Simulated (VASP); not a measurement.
Set up this calculation in VASP 6.6.1, as the native input.

* Task: single point
* Functional: PBEsol
* Potentials or basis: VASP PAW PBE potentials, release 64 (Hg, Te)
* Cutoff: 400 eV
* k mesh: 5 × 5 × 1
* Occupations: fermi-dirac, width 0.15 eV
* Spin: no spin polarisation
* Dipole correction: yes
* Electric field (eV/Å): 0.05 eV/Å
* Further INCAR settings: ALGO = Normal; EDIFF = 1e-06; NBANDS = 26; NELMDL = -8; EFIELD = 0.05

The structure of HgTe lies in POSCAR:

```
HgTe
1.0
    4.5807373659      0.0000000000      0.0000000000
   -3.5190045688      2.9325350228      0.0000000000
    0.0000000000      0.0000000000     18.4606996023
Hg Te
2 2
Direct
    0.0000000000      0.5000000000      0.4416715894
    0.5000000000      0.0000000000      0.6749852319
    0.0000000000      0.0000000000      0.3250147681
    0.5000000000      0.5000000000      0.5583284106
```

These files were run (other wordings do the same):

INCAR

```
  ALGO = Normal
  DIPOL = 0.5 0.5 0.500
  EDIFF = 1E-6
  EFIELD = 0.05
  ENCUT = 400
  GGA = PS
  GGA_COMPAT = False
  IDIPOL = 3
  ISIF = 2
  ISMEAR = -1
  LASPH = True
  LCHARG = True
  LDIPOL = True
  LELF = True
  LREAL = False
  LVACPOTAV = True
  LVHAR = True
  LWAVE = False
  NBANDS = 26
  NELM = 120
  NELMDL = -8
  PREC = Accurate
  SIGMA = 0.15
```

KPOINTS

```
k-points
0
Gamma
  5 5 1
```

Potentials or basis: VASP PAW PBE potentials, release 64 (Hg, Te).

Launch:

```console
$ cat potpaw_PBE.64/Hg/POTCAR potpaw_PBE.64/Te/POTCAR > POTCAR
$ mpirun -np 1 vasp_std > vasp.out
```

It gave:

* Largest force: 0.676 eV/Å
* Band gap on the k mesh: zero (bands 18 and 19 overlap by 0.44 eV)

Caveat: the k points lie up to 0.43 Å⁻¹ apart; the PAW data sets were made with another functional, which shifts forces and pressure a little; spin-orbit coupling is left out, which moves the levels of the heavy elements.

Wall time 3.5 min on 1 thread of Intel(R) Xeon(R) Processor (Emerald Rapids), with other jobs on the host, peak memory 0.34 GiB.
